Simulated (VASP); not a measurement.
Wanted: the native input for a VASP 6.6.1 run.

- Task: single point
- Functional: PBEsol
- Dispersion: D3(BJ)
- Potentials or basis: VASP PAW PBE potentials, release 64 (Ta_pv, Ni, O)
- Cutoff: 520 eV
- k mesh: 4 × 4 × 3
- Occupations: fermi-dirac, width 0.05 eV
- Spin: collinear spin, ferromagnetic start
- Starting moments: [0.0, 0.0, 0.0, 0.0, 1.0, 0.0, 0.0, 0.0, 0.0, 0.0, 0.0, 0.0, 0.0, 0.0, 0.0, 0.0] μB
- Dipole correction: no
- Further INCAR settings: LREAL = Auto; ALGO = Normal; EDIFF = 1e-07; NBANDS = 78

The structure of Ta4NiO11 lies in POSCAR:

```
Ta4NiO11
1.0
    4.6682624898      0.0000000000     -0.0451650504
    0.0000000000      5.7505583771      0.0000000000
   -2.0199114352      0.0000000000      7.1791811314
Ta Ni O
4 1 11
Direct
    0.6041682896      0.5000000000      0.7600901080
    0.3958317104      0.5000000000      0.2399098920
    0.1590426070      0.0000000000      0.7962207391
    0.8409573930      0.0000000000      0.2037792609
    0.5000000000      0.0000000000      0.5000000000
    0.3297833689      0.7994452924      0.6462853732
    0.6702166311      0.7994452924      0.3537146268
    0.9029951324      0.2604599771      0.8092274848
    0.0970048676      0.2604599771      0.1907725152
    0.6702166311      0.2005547076      0.3537146268
    0.3297833689      0.2005547076      0.6462853732
    0.0970048676      0.7395400229      0.1907725152
    0.9029951324      0.7395400229      0.8092274848
    0.5000000000      0.5000000000      0.0000000000
    0.5000000000      0.0000000000      0.0000000000
    0.5000000000      0.5000000000      0.5000000000
```

The input as run:

INCAR

```
ALGO = Normal ; EDIFF = 1E-7
ENCUT = 520 ; GGA = PS
ISIF = 2 ; ISMEAR = -1
ISPIN = 2 ; IVDW = 12
KPAR = 4 ; LASPH = True
LCHARG = False ; LMAXMIX = 4
LORBIT = 11 ; LREAL = Auto
LWAVE = False ; MAGMOM = 0 0 0 0 1 0 0 0 0 0 0 0 0 0 0 0
NBANDS = 78 ; NELM = 150
PREC = Accurate ; SIGMA = 0.05
```

KPOINTS

```
k-points
0
Gamma
  4 4 3
```

Potentials or basis: VASP PAW PBE potentials, release 64 (Ta_pv, Ni, O).

The run is started by

```sh
$ cat potpaw_PBE.64/Ta_pv/POTCAR potpaw_PBE.64/Ni/POTCAR potpaw_PBE.64/O/POTCAR > POTCAR
$ mpirun -np 4 vasp_std > vasp.out
```

Results of the run:

The pressure is 1.1 GPa, the largest force is 0.114 eV/Å and the band gap on the k mesh is 0.91 eV (least direct gap 0.95 eV). The net moment is 0.00 μB per cell. The valence electrons inside the program's atomic spheres are Ta 8.84, 9.01 (each value once); Ni 9.26; O 5.04, 5.07, 5.11, 5.14 (each value once) and the dispersion energy per atom is -0.183 eV.

Caveat: the moments typed at the start vanished in this run; the PAW data sets were made with another functional, which shifts forces and pressure a little; spin-orbit coupling is left out, which moves the levels of the heavy elements.

Wall time 4.9 min on 4 MPI ranks on Intel(R) Xeon(R) 6975P-C (Granite Rapids), with other jobs on the host, peak memory 0.65 GiB a rank.
